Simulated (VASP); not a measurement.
# LaNi2 in VASP: single point with r2SCAN+U

Aim: the single point of LaNi2 with r2SCAN+U.

Everything below comes from runs of VASP 6.6.1. Logs are shortened: lines on timing, memory, paths and dates and some standing lists are left out, and cuts for length are marked.

### 1 The cell of the first run

The cell holds a disordered packing, 6 atoms: a = 5.153 Å, b = 4.844 Å, c = 4.248 Å, α = 87.57°, β = 101.62°, γ = 77.83°.

### 2 Single point, r2SCAN+U

File POSCAR:

```
LaNi2
1.0
    4.9261070000      1.0451710000     -1.0942100000
    0.0212910000      4.8433850000     -0.0885160000
   -0.0075910000      0.2575050000      4.2400480000
Ni La
4 2
Direct
    0.5125190000      0.8065150000      0.0695030000
    0.3978000000      0.5931590000      0.6323370000
    0.1372400000      0.9287150000      0.2912590000
    0.7779110000      0.5073000000      0.4619720000
    0.8148790000      0.9929920000      0.7088710000
    0.1685250000      0.4231560000      0.0766920000
```

File INCAR.step1:

```
SYSTEM = LaNi2
ALGO = Normal
EDIFF = 1E-4
ENCUT = 520
GGA = PE
ISMEAR = -1
LASPH = .TRUE.
LCHARG = .FALSE.
LDAU = .TRUE.
LDAUJ = 0 0
LDAUL = 2 -1
LDAUTYPE = 2
LDAUU = 5.05 0
LMAXMIX = 6
LREAL = .FALSE.
LWAVE = .TRUE.
NBANDS = 40
NELM = 150
PREC = Accurate
SIGMA = 0.1
```

File INCAR.step2:

```
SYSTEM = LaNi2
ALGO = Normal
EDIFF = 1E-6
ENCUT = 520
ISIF = 2
ISMEAR = -1
ISTART = 1
LASPH = .TRUE.
LCHARG = .FALSE.
LDAU = .TRUE.
LDAUJ = 0 0
LDAUL = 2 -1
LDAUPRINT = 1
LDAUTYPE = 2
LDAUU = 5.05 0
LMAXMIX = 6
LMIXTAU = .TRUE.
LREAL = .FALSE.
LWAVE = .FALSE.
METAGGA = R2SCAN
NBANDS = 40
NELM = 150
PREC = Accurate
SIGMA = 0.1
```

File KPOINTS:

```
Automatic mesh
0
Gamma
  4 4 4
  0.5 0 0.5
```

Potentials or basis: VASP PAW PBE potentials, release 64 (Ni, La).

The run is started by

```
$ cat potpaw_PBE.64/Ni/POTCAR potpaw_PBE.64/La/POTCAR > POTCAR
$ cp INCAR.step1 INCAR
$ mpirun -np 1 vasp_std > vasp.out
$ cp INCAR.step2 INCAR
$ mpirun -np 1 vasp_std > vasp.out
```

OUTCAR:

```text
SYSTEM = LaNi2
   EDIFF = 1E-6
   ENCUT = 520
   ISIF = 2
   ISMEAR = -1
   ISTART = 1
   LASPH = .TRUE.
   LREAL = .FALSE.
   METAGGA = R2SCAN
   NELM = 150
   PREC = Accurate

 ion  position               nearest neighbor table
   1  0.513  0.807  0.070-   4 2.19   2 2.20   3 2.30   5 2.65   2 2.78   6 2.83   5 3.12   6 3.14

   2  0.398  0.593  0.632-   3 2.15   4 2.19   1 2.20   6 2.61   6 2.66   1 2.78   5 3.16   5 3.19
                             5 3.30
   3  0.137  0.929  0.291-   2 2.15   1 2.30   6 2.58   6 2.63   5 2.65   5 2.65
   4  0.778  0.507  0.462-   2 2.19   1 2.19   5 2.62   5 2.64   6 2.82   6 2.91   6 3.35
   5  0.815  0.993  0.709-   4 2.62   4 2.64   3 2.65   1 2.65   3 2.65   1 3.12   6 3.12   2 3.16
                             2 3.19   6 3.29   2 3.30
   6  0.169  0.423  0.077-   3 2.58   2 2.61   3 2.63   2 2.66   4 2.82   1 2.83   4 2.91   5 3.12
                             1 3.14   5 3.29   4 3.35

  LATTYP: Found a triclinic cell.
 ALAT       =     4.2478669342
 B/A-ratio  =     2.7127675926
 C/A-ratio  =     2.8058971426
 COS(alpha) =     0.0187449048
 COS(beta)  =     0.5214529384
 COS(gamma) =     0.8451086296

  Lattice vectors:

 A1 = (   0.0075910000,  -0.2575050000,  -4.2400480000)
 A2 = (   4.9199980000,  -4.3132240000,  -9.4857900000)
 A3 = (  -9.8157410000,   2.2380330000,  -6.3801920000)

Analysis of symmetry for initial positions (statically):
=====================================================================
 Subroutine PRICEL returns:
 Original cell was already a primitive cell.

 Routine SETGRP: Setting up the symmetry group for a
 triclinic supercell.

 Subroutine GETGRP returns: Found  1 space group operations
 (whereof  1 operations were pure point group operations)
 out of a pool of  2 trial point group operations.

The static configuration has the point symmetry C_1 .

Analysis of symmetry for dynamics (positions and initial velocities):
=====================================================================
[... 153 lines left out ...]
 non-spin polarized calculation
  energy-cutoff  :      520.00
  volume of cell :      101.14
 maximum number of plane-waves:      2748
 NGX is ok and might be reduce to    40

atom =   1  type =  1  l = 2

 onsite density matrix

spin component  1
[... 116 lines left out ...]
  o =  0.8544  v =  0.8948 -0.2375 -0.0214 -0.3481  0.1462  0.0000  0.0000  0.0000  0.0000  0.0000      0.0000  0.0000  0.0000  0.0000  0.0000  0.0000  0.0000  0.0000  0.0000  0.0000
  o =  0.8544  v =  0.0000  0.0000  0.0000  0.0000  0.0000  0.8948 -0.2375 -0.0214 -0.3481  0.1462      0.0000  0.0000  0.0000  0.0000  0.0000  0.0000  0.0000  0.0000  0.0000  0.0000
  o =  0.8750  v =  0.0131 -0.2947  0.9331  0.1026 -0.1785  0.0000  0.0000  0.0000  0.0000  0.0000      0.0000  0.0000  0.0000  0.0000  0.0000  0.0000  0.0000  0.0000  0.0000  0.0000
  o =  0.8750  v =  0.0000  0.0000  0.0000  0.0000  0.0000  0.0131 -0.2947  0.9331  0.1026 -0.1785      0.0000  0.0000  0.0000  0.0000  0.0000  0.0000  0.0000  0.0000  0.0000  0.0000
  o =  0.8840  v = -0.2897 -0.8767 -0.2116  0.0009  0.3203  0.0000  0.0000  0.0000  0.0000  0.0000      0.0000  0.0000  0.0000  0.0000  0.0000  0.0000  0.0000  0.0000  0.0000  0.0000
  o =  0.8840  v =  0.0000  0.0000  0.0000  0.0000  0.0000 -0.2897 -0.8767 -0.2116  0.0009  0.3203      0.0000  0.0000  0.0000  0.0000  0.0000  0.0000  0.0000  0.0000  0.0000  0.0000
  o =  0.8986  v =  0.3226 -0.0196 -0.0771  0.9249  0.1847  0.0000  0.0000  0.0000  0.0000  0.0000      0.0000  0.0000  0.0000  0.0000  0.0000  0.0000  0.0000  0.0000  0.0000  0.0000
  o =  0.8986  v =  0.0000  0.0000  0.0000  0.0000  0.0000  0.3226 -0.0196 -0.0771  0.9249  0.1847      0.0000  0.0000  0.0000  0.0000  0.0000  0.0000  0.0000  0.0000  0.0000  0.0000
  o =  0.9068  v =  0.0000  0.0000  0.0000  0.0000  0.0000 -0.1058  0.2962  0.2796 -0.1133  0.9000      0.0000  0.0000  0.0000  0.0000  0.0000  0.0000  0.0000  0.0000  0.0000  0.0000
  o =  0.9068  v = -0.1058  0.2962  0.2796 -0.1133  0.9000  0.0000  0.0000  0.0000  0.0000  0.0000      0.0000  0.0000  0.0000  0.0000  0.0000  0.0000  0.0000  0.0000  0.0000  0.0000

 number of electron      61.9999980 magnetization

 Free energy of the ion-electron system (eV)
  ---------------------------------------------------
  ext. energy  EPLUGINS =         0.00000000
  ---------------------------------------------------
  free energy    TOTEN  =       -94.27354317 eV

  energy without entropy =      -94.14598855  energy(sigma->0) =      -94.20976586

 E-fermi :   9.6252     XC(G=0): -12.3370

 val. band max:        9.5820505126   @ k =   0.3750  -0.2500   0.3750
 cond. band min:       9.6321209874   @ k =   0.1250   0.5000   0.3750
 fundamental gap:      0.0500704749
 Fermi energy:         9.6251642356

 k-point     1 :       0.1250    0.0000    0.1250
  band No.  band energies     occupation
      1     -23.8368      2.00000
      2     -23.4283      2.00000
      3      -8.0622      2.00000
      4      -7.5802      2.00000
      5      -7.2528      2.00000
      6      -6.9849      2.00000
[... 1021 lines left out ...]
     39      12.5647      0.00000
     40      12.7261      0.00000

 [... further k-points ...]

------------------------ aborting loop because EDIFF is reached ----------------------------------------

  FORCE on cell =-STRESS in cart. coord.  units (eV):
  Direction    XX          YY          ZZ          XY          YZ          ZX
  --------------------------------------------------------------------------------------
  -------------------------------------------------------------------------------------
  Total        3.8052792      8.6625735      6.6107187     -1.5018759     -0.9804550      1.3838268
  in kB       60.2826026    137.2310544    104.7259100    -23.7924695    -15.5322063     21.9223544
  external PRESSURE =     100.7465223 kB  Pullay stress =       0.0000000 kB

 VOLUME and BASIS-vectors are now :
 -----------------------------------------------------------------------------
  energy-cutoff  :      520.00
  volume of cell :      101.14
      direct lattice vectors                 reciprocal lattice vectors
     4.926107000  1.045171000 -1.094210000     0.203280823 -0.000885966  0.000417742
     0.021291000  4.843385000 -0.088516000    -0.046604047  0.206441381 -0.012620956
    -0.007591000  0.257505000  4.240048000     0.051486848  0.004081070  0.235690714

 POSITION                                       TOTAL-FORCE (eV/Angst)
 -----------------------------------------------------------------------------------
      2.54137      4.45983     -0.33750        -0.014851      0.560691      0.039240
      1.96743      3.45150      2.19336         0.177963     -0.475744      0.303329
      0.69362      4.71656      1.00258        -0.370315      0.897644      0.029074
      3.83937      3.38906      1.06268         1.029452     -0.469050     -0.109785
      4.02994      5.84367      2.02610        -1.577324      0.407231     -0.117967
      0.83860      2.24539      0.10332         0.755075     -0.920771     -0.143891
 -----------------------------------------------------------------------------------
    total drift:                                0.000928     -0.002438     -0.001154

  FREE ENERGIE OF THE ION-ELECTRON SYSTEM (eV)
  ---------------------------------------------------
  free  energy   TOTEN  =       -94.2735431733 eV

  energy  without entropy=      -94.1459885459  energy(sigma->0) =      -94.20976586
```

Run time: 12 min. Hardware: 1 thread of Intel Xeon (Emerald Rapids), shared host; peak memory 0.3 GiB.

Results:

```
Free energy            : -94.2735 eV
Pressure               : 10.1 GPa
Largest force          : 1.633 eV/Å
Band gap on the k mesh : zero (bands 31 and 32 overlap by 0.53 eV)
```

Forces on the atoms (eV/Å):
```
Ni  -0.015  0.561  0.039
Ni   0.178 -0.476  0.303
Ni  -0.370  0.898  0.029
Ni   1.029 -0.469 -0.110
La  -1.577  0.407 -0.118
La   0.755 -0.921 -0.144
```

Stress tensor (GPa, compression positive):
```
 6.03 -2.38  2.19
-2.38 13.72 -1.55
 2.19 -1.55 10.47
```

Levels at points of the mesh, in eV from the Fermi level:
| k point | band 28 | band 29 | band 30 | band 31 | band 32 | band 33 | band 34 | band 35 |
| --- | --- | --- | --- | --- | --- | --- | --- | --- |
| (0.12, 0.00, 0.12) | -1.35 | -0.97 | -0.77 | -0.32 | 0.66 | 1.17 | 1.58 | 1.73 |

Eigenvalues of the final occupation matrices:
```tsv
site	spin	trace	eigenvalues
site 1 d	1	4.41	0.85 0.87 0.88 0.90 0.90
site 1 d	2	4.41	0.85 0.87 0.88 0.90 0.90
site 2 d	1	4.42	0.86 0.86 0.88 0.91 0.91
site 2 d	2	4.42	0.86 0.86 0.88 0.91 0.91
site 3 d	1	4.44	0.86 0.88 0.88 0.90 0.92
site 3 d	2	4.44	0.86 0.88 0.88 0.90 0.92
site 4 d	1	4.42	0.85 0.87 0.88 0.90 0.91
site 4 d	2	4.42	0.85 0.87 0.88 0.90 0.91
```

Caveat: the k points lie up to 0.38 Å⁻¹ apart, too coarse for converged energies and pressures of a metal; the PAW data sets were made with another functional, which shifts forces and pressure a little; spin-orbit coupling is left out, which moves the levels of the heavy elements; U without spin polarisation on a metal has little footing; the U is typed as a test and isn't derived for this compound. Spin polarisation is off, so any magnetic state and its effect on volume and gap are missing.

The gap in the log of VASP goes by the Fermi energy; the results here count the filled bands.